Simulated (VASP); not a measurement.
# BaTiO3 (R3m) in VASP: single point with r2SCAN

Aim: the single point of BaTiO3 with r2SCAN.

Program: VASP 6.6.1. These are calculated values, not measurements. Logs are shortened: lines on timing, memory, paths and dates and some standing lists are left out, and cuts for length are marked.

### Step 1. The cell of the first run

It takes space group R3m (No. 160, trigonal). The conventional cell has a = 5.655 Å, b = 5.655 Å, c = 6.955 Å, α = 90.00°, β = 90.00°, γ = 120.00°. Ba (site symmetry 3m) has 12 O at 2.79 to 2.89 Å and 8 Ti at 3.37 to 3.59 Å within 3.7 Å. Ti (site symmetry 3m) has 6 O at 1.87 to 2.14 Å within 2.5 Å. Within 2.5 Å of O (site symmetry m) lie 2 Ti at 1.87 to 2.14 Å.

### Step 2. Single point, r2SCAN

File POSCAR:

```
BaTiO3
1.0
    2.8273700000      1.6323800000      2.3183900000
   -2.8273700000      1.6323800000      2.3183900000
    0.0000000000     -3.2647600000      2.3183900000
Ba Ti O
1 1 3
Direct
    0.0000000000      0.0000000000      0.0000000000
    0.4845000000      0.4845000000      0.4845000000
    0.5086000000      0.5086000000      0.0175000000
    0.0175000000      0.5086000000      0.5086000000
    0.5086000000      0.0175000000      0.5086000000
```

File INCAR.step1:

```
SYSTEM = BaTiO3
PREC     = Accurate       ! precision mode
ENCUT    = 1480           ! plane-wave cutoff, eV
ISMEAR   = 0              ! smearing method
SIGMA    = 0.01           ! smearing width, eV
LREAL    = .FALSE.        ! projectors in reciprocal space
LASPH    = .TRUE.         ! aspherical terms in the spheres
NELM     = 120            ! most SCF steps
NBANDS   = 28             ! bands
GGA      = PE             ! functional
ALGO     = Normal         ! electronic algorithm
EDIFF    = 1E-5           ! SCF threshold, eV
LWAVE    = .TRUE.         ! write WAVECAR
LCHARG   = .FALSE.        ! write CHGCAR
GGA_COMPAT= .FALSE.
```

File INCAR.step2:

```
SYSTEM = BaTiO3
PREC     = Accurate       ! precision mode
ENCUT    = 1480           ! plane-wave cutoff, eV
EDIFF    = 1E-6           ! SCF threshold, eV
ISMEAR   = 0              ! smearing method
SIGMA    = 0.01           ! smearing width, eV
LREAL    = .FALSE.        ! projectors in reciprocal space
LASPH    = .TRUE.         ! aspherical terms in the spheres
NELM     = 120            ! most SCF steps
ALGO     = Normal         ! electronic algorithm
ISIF     = 2              ! what is computed and relaxed
LWAVE    = .FALSE.        ! write WAVECAR
LCHARG   = .FALSE.        ! write CHGCAR
METAGGA  = R2SCAN         ! meta-GGA
LMIXTAU  = .TRUE.       
NBANDS   = 28             ! bands
ISTART   = 1            
GGA_COMPAT= .FALSE.
```

File KPOINTS:

```
regular mesh
0
G
  6 6 6
  0 0 0
```

Potentials or basis: VASP PAW PBE potentials, release 64 (Ba_sv, Ti_sv, O_h).

The run is started by

```bash
$ cat potpaw_PBE.64/Ba_sv/POTCAR potpaw_PBE.64/Ti_sv/POTCAR potpaw_PBE.64/O_h/POTCAR > POTCAR
$ cp INCAR.step1 INCAR
$ mpirun -np 1 vasp_std > vasp.out
$ cp INCAR.step2 INCAR
$ mpirun -np 1 vasp_std > vasp.out
```

OUTCAR:

```text
SYSTEM = BaTiO3
   PREC = Accurate
   ENCUT = 1480
   EDIFF = 1E-6
   ISMEAR = 0
   LREAL = .FALSE.
   LASPH = .TRUE.
   NELM = 120
   ISIF = 2
   METAGGA = R2SCAN
   ISTART = 1

 ion  position               nearest neighbor table
   1  0.000  0.000  0.000-   3 2.79   4 2.79   5 2.79   4 2.83   5 2.83   5 2.83   4 2.83   3 2.83
                             3 2.83   3 2.89   4 2.89   5 2.89   2 3.37   2 3.43   2 3.43   2 3.43
   2  0.484  0.484  0.484-   3 1.87   4 1.87   5 1.87   3 2.14   4 2.14   5 2.14   1 3.37   1 3.43
                             1 3.43   1 3.43   1 3.50   1 3.50   1 3.50   1 3.59
   3  0.509  0.509  0.017-   2 1.87   2 2.14   1 2.79   1 2.83   1 2.83   1 2.89
   4  0.017  0.509  0.509-   2 1.87   2 2.14   1 2.79   1 2.83   1 2.83   1 2.89
   5  0.509  0.017  0.509-   2 1.87   2 2.14   1 2.79   1 2.83   1 2.83   1 2.89

  LATTYP: Found a trigonal (rhomboedric) cell.
 ALAT       =     4.0042000167
 COS(alpha) =     0.0028424988

  Lattice vectors:

 A1 = (   2.8273700000,   1.6323800000,   2.3183900000)
 A2 = (  -2.8273700000,   1.6323800000,   2.3183900000)
 A3 = (   0.0000000000,  -3.2647600000,   2.3183900000)

Analysis of symmetry for initial positions (statically):
=====================================================================
 Subroutine PRICEL returns:
 Original cell was already a primitive cell.

 Routine SETGRP: Setting up the symmetry group for a
 trigonal (rhombohedral) supercell.

 Subroutine GETGRP returns: Found  6 space group operations
 (whereof  6 operations were pure point group operations)
 out of a pool of 12 trial point group operations.

The static configuration has the point symmetry C_3v.

Analysis of symmetry for dynamics (positions and initial velocities):
=====================================================================
 Subroutine PRICEL returns:
 Original cell was already a primitive cell.

 Routine SETGRP: Setting up the symmetry group for a
 trigonal (rhombohedral) supercell.

 Subroutine GETGRP returns: Found  6 space group operations
 (whereof  6 operations were pure point group operations)
 out of a pool of 12 trial point group operations.

The dynamic configuration has the point symmetry C_3v.

 Subroutine INISYM returns: Found  6 space group operations
 (whereof  6 operations are pure point group operations),
 and found     1 'primitive' translations

----------------------------------------------------------------------------------------

                                     Primitive cell

  volume of cell :      64.2010

  direct lattice vectors                    reciprocal lattice vectors
     2.827370000  1.632380000  2.318390000     0.176842790  0.102100410  0.143777938
    -2.827370000  1.632380000  2.318390000    -0.176842790  0.102100410  0.143777938
     0.000000000 -3.264760000  2.318390000     0.000000000 -0.204200819  0.143777938

  length of vectors
     4.004200017  4.004200017  4.004196555     0.249739788  0.249739788  0.249740005

  position of ions in fractional coordinates (direct lattice)
     0.000000000  0.000000000  0.000000000
     0.484500000  0.484500000  0.484500000
     0.508600000  0.508600000  0.017500000
     0.017500000  0.508600000  0.508600000
     0.508600000  0.017500000  0.508600000

  ion indices of the primitive-cell ions
   primitive index   ion index
                 1           1
                 2           2
                 3           3
                 4           4
                 5           5

----------------------------------------------------------------------------------------

 KPOINTS: regular mesh

Automatic generation of k-mesh.
 Grid dimensions read from file:
 generate k-points for:    6    6    6

 Generating k-lattice:

  Cartesian coordinates                     Fractional coordinates (reciprocal lattice)
     0.029473798  0.017016735  0.023962990     0.166666667  0.000000000  0.000000000
    -0.029473798  0.017016735  0.023962990     0.000000000  0.166666667  0.000000000
     0.000000000 -0.034033470  0.023962990     0.000000000  0.000000000  0.166666667

  Length of vectors
     0.041623298  0.041623298  0.041623334

  Shift w.r.t. Gamma in fractional coordinates (k-lattice)
     0.000000000  0.000000000  0.000000000

 Subroutine IBZKPT returns following result:
 ===========================================

 Found     32 irreducible k-points:

 Following reciprocal coordinates:
            Coordinates               Weight
  0.000000  0.000000  0.000000      1.000000
  0.166667  0.000000  0.000000      6.000000
  0.333333  0.000000  0.000000      6.000000
  0.500000  0.000000  0.000000      3.000000
  0.166667  0.166667  0.000000      6.000000
  0.333333  0.166667  0.000000     12.000000
[... 16 lines left out ...]
  0.500000  0.500000  0.166667      6.000000
 -0.333333  0.500000  0.166667     12.000000
 [... further k-points ...]
   k-points           NKPTS =     32   k-points in BZ     NKDIM =     32   number of bands    NBANDS=     28
   number of dos      NEDOS =    301   number of ions     NIONS =      5
   total plane-waves  NPLWV = 125000
   dimension x,y,z NGX =    50 NGY =   50 NGZ =   50
   dimension x,y,z NGXF=   100 NGYF=  100 NGZF=  100
   ions per type =               1   1   3
   NGX,Y,Z   is equivalent  to a cutoff of  20.76, 20.76, 20.76 a.u.
   NGXF,Y,Z  is equivalent  to a cutoff of  41.52, 41.52, 41.52 a.u.
 SYSTEM =  BaTiO3
   PREC   = accura    normal or accurate (medium, high low for compatibility)
   ISTART =      1    job   : 0-new  1-cont  2-samecut
   ICHARG =      0    charge: 1-file 2-atom 10-const
   ISPIN  =      1    spin polarized calculation?
   LNONCOLLINEAR =      F non collinear calculations
   LSORBIT =      F    spin-orbit coupling
   LASPH  =      T    aspherical Exc in radial PAW
   ENCUT  = 1480.0 eV 108.78 Ry   10.43 a.u.  12.56 12.56 12.56*2*pi/ulx,y,z
   NELM   =    120;   NELMIN=  2; NELMDL=  0     # of ELM steps
   EDIFF  = 0.1E-05   stopping-criterion for ELM
   LREAL  =      F    real-space projection
   EDIFFG = 0.1E-04   stopping-criterion for IOM
   NSW    =      0    number of steps for IOM
   IBRION =     -1    ionic relax: 0-MD 1-quasi-New 2-CG
   NFREE  =      0    steps in history (QN), initial steepest desc. (CG)
   ISIF   =      2    stress and relaxation
   ISYM   =      2    0-nonsym 1-usesym 2-fastsym
   POTIM  = 0.5000    time-step for ionic-motion
   TEBEG  =    0.0;   TEEND  =   0.0 temperature during run
   PSTRESS=    0.0 pullay stress
   NELECT =      40.0000    total number of electrons
   NUPDOWN=      -1.0000    fix difference up-down
   EMIN   =  10.00;   EMAX   =-10.00  energy-range for DOS
   EFERMI =   0.00;   METHOD = LEGACY
   ISMEAR =     0;   SIGMA  =   0.01  broadening in eV -4-tet -1-fermi 0-gaus
   EFERMI_NEDOS =   21; number of points for ismear=-14 and -15
   IALGO  =     38    algorithm
   IMIX   =      4    mixing-type and parameters
     AMIX     =   0.40;   BMIX     =  1.00
     AMIX_MAG =   1.60;   BMIX_MAG =  1.00
  volume/ion in A,a.u.               =      12.84        86.65
  Fermi-wavevector in a.u.,A,eV,Ry     =   1.398237  2.642286 26.600316  1.955068
  Thomas-Fermi vector in A             =   2.521415
   LORBIT       =      0    0 simple, 1 ext, 2 COOP (PROOUT), +10 PAW based schemes
   METAGGA = R2SCAN    functional components
   LHFCALC =     F    Hartree Fock is set to
   AEXX    =    0.0000 exact exchange contribution
   IVDW    =     0    specifies the selected vdW correction
   LEPSILON=     F    determine dielectric tensor
   LRPA    =     F    only Hartree local field effects (RPA)
 non-spin polarized calculation
 Gauss-broadening in eV      SIGMA  =   0.01
  energy-cutoff  :     1480.00
  volume of cell :       64.20
 maximum number of plane-waves:      8344
   NGX = 25   NGY = 25   NGZ = 25

 number of electron      40.0000000 magnetization

 Free energy of the ion-electron system (eV)
  ---------------------------------------------------
  ext. energy  EPLUGINS =         0.00000000
  ---------------------------------------------------
  free energy    TOTEN  =       -74.30235567 eV

  energy without entropy =      -74.30235567  energy(sigma->0) =      -74.30235567

 E-fermi :   3.9703     XC(G=0): -11.8963

 val. band max:        3.8123801517   @ k =   0.5000   0.5000   0.5000
 cond. band min:       6.5977758188   @ k =   0.0000   0.0000   0.0000
 fundamental gap:      2.7853956672
 Fermi energy:         3.9703495344

 k-point     1 :       0.0000    0.0000    0.0000
  band No.  band energies     occupation
      1     -54.6889      2.00000
      2     -29.8929      2.00000
      3     -29.8929      2.00000
      4     -29.8910      2.00000
      5     -21.6464      2.00000
      6     -13.9749      2.00000
[... 20 lines left out ...]
     27       9.4392      0.00000
     28      12.1078      0.00000

 k-point     2 :       0.1667    0.0000    0.0000
  band No.  band energies     occupation
      1     -54.6886      2.00000
      2     -29.9071      2.00000
      3     -29.8924      2.00000
      4     -29.8910      2.00000
      5     -21.6152      2.00000
      6     -13.9955      2.00000
[... 20 lines left out ...]
     27       9.9841      0.00000
     28      12.7594      0.00000

 k-point     3 :       0.3333    0.0000    0.0000
  band No.  band energies     occupation
      1     -54.6881      2.00000
      2     -29.9363      2.00000
      3     -29.8913      2.00000
      4     -29.8900      2.00000
      5     -21.5513      2.00000
      6     -14.1187      2.00000
[... 20 lines left out ...]
     27      11.2694      0.00000
     28      12.8315      0.00000

 k-point     4 :       0.5000    0.0000    0.0000
  band No.  band energies     occupation
      1     -54.6878      2.00000
      2     -29.9509      2.00000
      3     -29.8908      2.00000
      4     -29.8895      2.00000
      5     -21.5186      2.00000
      6     -14.2008      2.00000
[... 578 lines left out ...]
     27      11.9508      0.00000
     28      13.0590      0.00000

 k-point    23 :       0.5000    0.5000    0.1667
  band No.  band energies     occupation
      1     -54.6864      2.00000
      2     -29.9474      2.00000
      3     -29.9459      2.00000
      4     -29.9023      2.00000
      5     -21.4220      2.00000
      6     -13.5316      2.00000
[... 20 lines left out ...]
     27      12.9795      0.00000
     28      13.4036      0.00000

 k-point    24 :      -0.3333    0.5000    0.1667
  band No.  band energies     occupation
      1     -54.6867      2.00000
      2     -29.9476      2.00000
      3     -29.9325      2.00000
      4     -29.9028      2.00000
      5     -21.4414      2.00000
      6     -13.6874      2.00000
[... 20 lines left out ...]
     27      12.6303      0.00000
     28      13.1564      0.00000

 [... further k-points ...]

------------------------ aborting loop because EDIFF is reached ----------------------------------------

  FORCE on cell =-STRESS in cart. coord.  units (eV):
  Direction    XX          YY          ZZ          XY          YZ          ZX
  --------------------------------------------------------------------------------------
  -------------------------------------------------------------------------------------
  Total        1.5325000      1.5324947      1.4731755      0.0000000      0.0000000     -0.0000000
  in kB       38.2445381     38.2444055     36.7640562      0.0000000      0.0000000     -0.0000000
  external PRESSURE =      37.7509999 kB  Pullay stress =       0.0000000 kB

 VOLUME and BASIS-vectors are now :
 -----------------------------------------------------------------------------
  energy-cutoff  :     1480.00
  volume of cell :       64.20
      direct lattice vectors                 reciprocal lattice vectors
     2.827370000  1.632380000  2.318390000     0.176842790  0.102100410  0.143777938
    -2.827370000  1.632380000  2.318390000    -0.176842790  0.102100410  0.143777938
     0.000000000 -3.264760000  2.318390000     0.000000000 -0.204200819  0.143777938

 POSITION                                       TOTAL-FORCE (eV/Angst)
 -----------------------------------------------------------------------------------
      0.00000      0.00000      0.00000         0.000000      0.000000     -0.116111
      0.00000      0.00000      3.36978         0.000000      0.000000      0.225074
      0.00000      1.60332      2.39884         0.000000      0.100538     -0.036321
     -1.38852     -0.80166      2.39884        -0.087068     -0.050269     -0.036321
      1.38852     -0.80166      2.39884         0.087068     -0.050269     -0.036321
 -----------------------------------------------------------------------------------
    total drift:                                0.000000      0.000071      0.002269

  FREE ENERGIE OF THE ION-ELECTRON SYSTEM (eV)
  ---------------------------------------------------
  free  energy   TOTEN  =       -74.3023556743 eV

  energy  without entropy=      -74.3023556743  energy(sigma->0) =      -74.30235567
```

It took 10 min on 1 thread of AMD EPYC 9R45 (Zen 5), shared host; peak memory 0.55 GiB.

What came out:

| Quantity | Value |
| --- | --- |
| Free energy | -74.3024 eV |
| Pressure | 3.8 GPa |
| Largest force | 0.225 eV/Å |
| Band gap on the k mesh | 2.79 eV (least direct gap 3.19 eV) |

Forces in eV/Å, atoms in the order of the input:
```
Ba   0.000  0.000 -0.116
Ti   0.000  0.000  0.225
O    0.000  0.101 -0.036
O   -0.087 -0.050 -0.036
O    0.087 -0.050 -0.036
```

Caveat: the cell stands under pressure; the PAW data sets were made with another functional, which shifts forces and pressure a little; spin-orbit coupling is left out, which moves the levels of the heavy elements.
